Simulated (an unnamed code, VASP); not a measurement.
## Al2Ru in VASP and in the unnamed code

The input POSCAR:

```
Al2Ru
1.0
   -1.5807629707      1.5969807111      4.2558240651
    1.5463810982     -1.5467208207      4.2245396220
    1.5614469953      1.5274048453     -4.2372475064
Al Ru
2 1
Direct
    0.6367552543      0.6869735162      0.0161113137
    0.3120922035      0.3647170365      0.0264437770
    0.0003896391     -0.0061878737      0.0201273540
```

The input INCAR.step1:

```
SYSTEM = Al2Ru
PREC     = Accurate       ! precision mode
ENCUT    = 660            ! plane-wave cutoff, eV
ISMEAR   = 0              ! smearing method
SIGMA    = 0.1            ! smearing width, eV
LREAL    = .False.        ! projectors in reciprocal space
LASPH    = .True.         ! aspherical terms in the spheres
NELM     = 120            ! most SCF steps
NBANDS   = 18             ! bands
GGA      = PE             ! functional
ALGO     = Normal         ! electronic algorithm
EDIFF    = 1E-5           ! SCF threshold, eV
LWAVE    = .True.         ! write WAVECAR
LCHARG   = .False.        ! write CHGCAR
GGA_COMPAT= .False.
```

File INCAR.step2:

```
SYSTEM = Al2Ru
PREC     = Accurate       ! precision mode
ENCUT    = 660            ! plane-wave cutoff, eV
EDIFF    = 1E-6           ! SCF threshold, eV
ISMEAR   = 0              ! smearing method
SIGMA    = 0.1            ! smearing width, eV
LREAL    = .False.        ! projectors in reciprocal space
LASPH    = .True.         ! aspherical terms in the spheres
NELM     = 120            ! most SCF steps
ALGO     = Normal         ! electronic algorithm
ISIF     = 2              ! what is computed and relaxed
LWAVE    = .False.        ! write WAVECAR
LCHARG   = .True.         ! write CHGCAR
METAGGA  = R2SCAN         ! meta-GGA
LMIXTAU  = .True.       
LELF     = .True.         ! ELF
LVHAR    = .True.       
NBANDS   = 18             ! bands
ISTART   = 1            
GGA_COMPAT= .False.
```

The input KPOINTS:

```
regular mesh
0
Gamma
  1 1 1
  0 0 0
```

Input for the unnamed code:

```yaml
crystal:
  lattice:
    - [-1.5807629707, 1.5969807111, 4.2558240651]
    - [1.5463810982, -1.5467208207, 4.224539622]
    - [1.5614469953, 1.5274048453, -4.2372475064]
  atoms:
    - { symbol: Al, position: [0.6367552543, 0.6869735162, 0.0161113137] }
    - { symbol: Al, position: [0.3120922035, 0.3647170365, 0.026443777] }
    - { symbol: Ru, position: [0.0003896391, -0.0061878737, 0.020127354] }
basis:
  ecutwfc: 500
kpoints:
  mp_grid: { grid: [1, 1, 1] }
hamiltonian:
  xc: r2scan
scf:
  occupations: { method: gaussian, width: 0.1 }
output:
  forces: true
  stress: true
  eigenvalues: true
```

Change from the starting cell: kmesh displaced: [1, 1, 1] Gamma-centred.

Alike in both runs: task single point; functional r2SCAN; k mesh 1 × 1 × 1; occupations gaussian, width 0.1 eV; no spin polarisation.

|  | VASP | unnamed code |
| --- | --- | --- |
| version | VASP 6.6.1 | unnamed code |
| potentials or method | VASP PAW PBE potentials, release 64 (Al, Ru_sv), cutoff 660 eV | scalar-relativistic, plane waves, PAW |
| valence electrons in the cell | 22 | 22 |

The unnamed code gave:

```
gap on the k mesh at the Fermi level (eV)                     : 1.87
least direct gap on the mesh (eV)                             : 1.87
pressure (GPa)                                                : 8.1
traceless stress, the component that is largest in VASP (GPa) : 24.83
rms of the force components (eV/Å)                            : 1.882
```

Q: Estimate VASP's values.

A: gap on the k mesh at the Fermi level (eV): 1.83; least direct gap on the mesh (eV): 1.83; pressure (GPa): 7.7; traceless stress, the component that is largest in VASP (GPa): 24.51; rms of the force components (eV/Å): 1.878.

VASP's potentials were made for PBE, not for r2SCAN. Atom by atom the forces differ by 0.005 eV/Å (rms over components). The functional is the same, so the differences come from potentials, cutoffs and numerics.

The k mesh is coarse, so the values compare programs but aren't converged.

Time and hardware:

- unnamed code: 4 s of wall time on 1 thread of an Intel Xeon Platinum 8259CL (Skylake/Cascade Lake), started by `dft run input.yaml --threads 1 --pin off --max-ram 2560MiB --backend cpu --events-out ev --progress --plain --runs-dir out`.

Each run was timed once on a shared host, so it is rough. A time includes anything else that the run computed. The unnamed code was a development build. These times show the scale of the cost.
